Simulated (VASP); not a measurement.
Runs of VASP 6.6.1 on FePt. The structure is that of space group P4/mmm (No. 123), or close to it. The cells are those of the table. 

```tsv
cell	gap on the mesh (eV)	pressure (GPa)	moment (μB)
a = 2.687, b = 2.687, c = 3.670 Å, 2 atoms	none	13.3	3.28
a = 2.668, b = 2.668, c = 3.644 Å, 2 atoms	none	19.2	3.24
a = 2.705, b = 2.705, c = 3.695 Å, 2 atoms	none	(c)	(b)
a = 2.724, b = 2.724, c = 3.720 Å, 2 atoms	none	(a)	3.34
a = 2.742, b = 2.742, c = 3.745 Å, 2 atoms	none	(d)	3.36
a = 2.777, b = 2.777, c = 3.793 Å, 2 atoms	none	-8.0	3.40
a = 2.759, b = 2.759, c = 3.769 Å, 2 atoms	none	-4.7	3.38
```

Alike in all rows: task single point; level PBE; potentials or basis VASP PAW PBE potentials, release 64 (Fe, Pt); spin collinear, ferromagnetic start; k mesh 8 × 8 × 6; cutoff (eV) 520; smearing fermi-dirac 0.05 eV.

**Question.** Fill in the values left out.

**Answer.** (a) 3.3; (b) 3.31; (c) 8.0; (d) -1.0.

Caveats: spin-orbit coupling is left out, which moves the levels of the heavy elements; the cell stands under pressure (at least some runs); the cell stands under tension (at least some runs).

A k mesh can miss the band edges, and the runs leave out spin-orbit coupling on Pt.

A gap of «none» marks levels without a gap at the run's occupations.

Run times: 7 timed runs behind this (PBE single point; inputs of 2 atoms) took 61 to 83 s of wall time each (median 67 s), on one MPI rank of Intel Xeon (Emerald Rapids). Launch command: `mpirun -np 1 vasp_std > vasp.out`. The hosts were shared with other jobs.
